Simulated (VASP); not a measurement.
Write the native input for VASP 6.6.1 that does the following.

* Task: single point
* Functional: RPBE
* Dispersion: D3(BJ)
* Potentials or basis: VASP PAW PBE potentials, release 64 (Ba_sv)
* Cutoff: 520 eV
* k mesh: 6 × 6 × 6
* Occupations: gaussian, width 0.1 eV
* Spin: non-collinear spin, zero start, spin-orbit coupling
* Starting moments: [[0.0, 0.0, 0.0]] μB
* Dipole correction: no
* Further INCAR settings: ALGO = Fast; EDIFF = 1e-06; NBANDS = 21

The structure of Ba lies in POSCAR:

```
Ba
1.0
   -2.5394840457      2.5394840457      2.5394840457
    2.5394840457     -2.5394840457      2.5394840457
    2.5394840457      2.5394840457     -2.5394840457
Ba
1
Direct
    0.0000000000      0.0000000000      0.0000000000
```

These files were run (other wordings do the same):

INCAR

```
SYSTEM = Ba
ALGO     = Fast           ! electronic algorithm
EDIFF    = 1E-6           ! SCF threshold, eV
ENCUT    = 520            ! plane-wave cutoff, eV
GGA      = RP             ! functional
GGA_COMPAT= .False.      
ISIF     = 2              ! what is computed and relaxed
ISMEAR   = 0              ! smearing method
IVDW     = 12             ! dispersion correction
LASPH    = .True.         ! aspherical terms in the spheres
LCHARG   = .True.         ! write CHGCAR
LORBIT   = 11             ! projections on sites
LORBMOM  = .True.       
LREAL    = .False.        ! projectors in reciprocal space
LSORBIT  = .True.         ! spin-orbit coupling
LVHAR    = .True.       
LWAVE    = .False.        ! write WAVECAR
MAGMOM   = 0 0 0          ! initial moments
NBANDS   = 21             ! bands
NELM     = 150            ! most SCF steps
PREC     = Accurate       ! precision mode
SIGMA    = 0.1            ! smearing width, eV
```

KPOINTS

```
k-points
0
Gamma
  6 6 6
  0 0 0
```

Potentials or basis: VASP PAW PBE potentials, release 64 (Ba_sv).

Launch:

```console
$ cat potpaw_PBE.64/Ba_sv/POTCAR > POTCAR
$ mpirun -np 1 vasp_ncl > vasp.out
```

Results of the run:

```
Pressure                                              : -5.3 GPa
Net moment                                            : 0.00 μB per cell
Valence electrons inside the program's atomic spheres : Ba 7.89
Dispersion energy per atom                            : -1.187 eV
```

Caveat: the cell stands under tension; the dispersion term is far too large for a dense solid, which distorts pressure and volume; the PAW data sets were made with another functional, which shifts forces and pressure a little.

Run time: 32 s on 1 thread of AMD EPYC 9R45 96-Core Processor (Zen 5) (shared host), peak memory 0.35 GiB.
